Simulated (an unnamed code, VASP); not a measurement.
Two plane-wave programs on CuO

```xyz
4
Lattice="2.3755 -1.7359 0.0000 2.3755 1.7359 0.0000 -0.8719 0.0000 5.1260" Properties=species:S:1:pos:R:3 pbc="T T T"
Cu    0.7518   -0.8569    2.5630
Cu    1.1878    0.8569    0.0000
O     1.6637    0.2878    3.8635
O     2.0997   -0.2878    1.3005
```

Alike in both runs: task single point; functional LDA; k mesh 10 × 10 × 5; occupations fermi-dirac, width 0.05 eV; no spin polarisation.

```csv
,VASP,unnamed code
version,VASP 6.6.1,unnamed code
potentials or method,"VASP PAW LDA potentials, release 64 (Cu_sv_GW, O)",unnamed-code PAW
plane-wave cutoff (eV),820,420
valence electrons in the cell,50,50
```

The unnamed code gave:

| Quantity | Value |
| --- | --- |
| gap on the k mesh at the Fermi level (eV) | none |
| pressure (GPa) | -15.3 |
| traceless stress, the component that is largest in VASP (GPa) | 4.97 |
| rms of the force components (eV/Å) | 0.397 |

Q: Estimate VASP's values.

A: gap on the k mesh at the Fermi level (eV): none; pressure (GPa): -15.6; traceless stress, the component that is largest in VASP (GPa): 4.78; rms of the force components (eV/Å): 0.401.

LDA's correlation is that of Perdew and Zunger in VASP and of Perdew and Wang (1992) in the unnamed code. Atom by atom the forces differ by 0.015 eV/Å (rms over components). A gap of «none» marks a metal or a gap that the smearing closes.

Time and hardware:

|  | VASP | unnamed code |
| --- | --- | --- |
| wall time | not given | 7.7 s |
| run on | 1 core | 2 threads |
| processor | AMD EPYC 7571 | AMD EPYC 7R13 (Zen 3) |
| launch command | `mpirun -np 1 vasp_std > vasp.out` | `dft run input.yaml --threads 2 --pin off --max-ram 5632MiB --backend cpu --events-out ev --progress --plain --runs-dir out` |

Each time is that of a single run on a shared host, so it is rough. A time includes anything else that the run computed. The unnamed code was a development build.
